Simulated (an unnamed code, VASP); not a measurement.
# Two plane-wave programs on SnRu4

```
Sn Ru
1.0
     4.30618    0.00000    0.00000
     0.00000    4.30618    0.00000
     0.00000    0.00000    4.30618
Sn Ru
1 4
Direct
  0.00000 0.00000 0.00000
  0.50000 0.00000 0.00000
  0.00000 0.50000 0.00000
  0.00000 0.00000 0.50000
  0.50000 0.50000 0.50000
```

Change from the starting cell: species swapped into the Co4N type (Pm-3m, No. 221).

Alike in both runs: task relaxation of cell and atoms; functional PBE; k mesh 4 × 4 × 4; occupations gaussian, width 0.1 eV; no spin polarisation.

```csv
,VASP,unnamed code
version,VASP 6.6.1,unnamed code
potentials or method,"VASP PAW PBE potentials, release 64 (Sn_d, Ru_pv), cutoff 500 eV","scalar-relativistic, plane waves, PAW"
valence electrons in the cell,70,78
```

|  | VASP | unnamed code | unnamed code less VASP |
| --- | --- | --- | --- |
| gap on the k mesh at the Fermi level, each at its own relaxed structure (eV) | none | none | - |
| relaxed volume (Å³/atom) | 20.99 | 21.00 | +0.009 |
| relaxed length of the cell vector where the two differ most in proportion (Å) | 4.717 | 4.718 | +0.0007 |

A gap of «none» marks a metal or a gap that the smearing closes. VASP's potentials hold 70 valence electrons a cell and the unnamed code's 78, so a difference there can come from the potentials and not from the codes.

The k mesh is coarse, so the values compare programs but aren't converged. Noted on VASP's run: the volume moved by over 15 %.

How long it took:

- unnamed code: 49 s of wall time on 1 thread of an AMD EPYC (Zen 3), started by `dft run input.yaml --threads 1 --pin off --max-ram 2560MiB --backend cpu --events-out ev --progress --plain --runs-dir out`.

Each time is that of a single run on a host shared with other jobs, which can slow it. The unnamed code's time covers its whole relaxation, of 8 steps. The unnamed code was a development build.
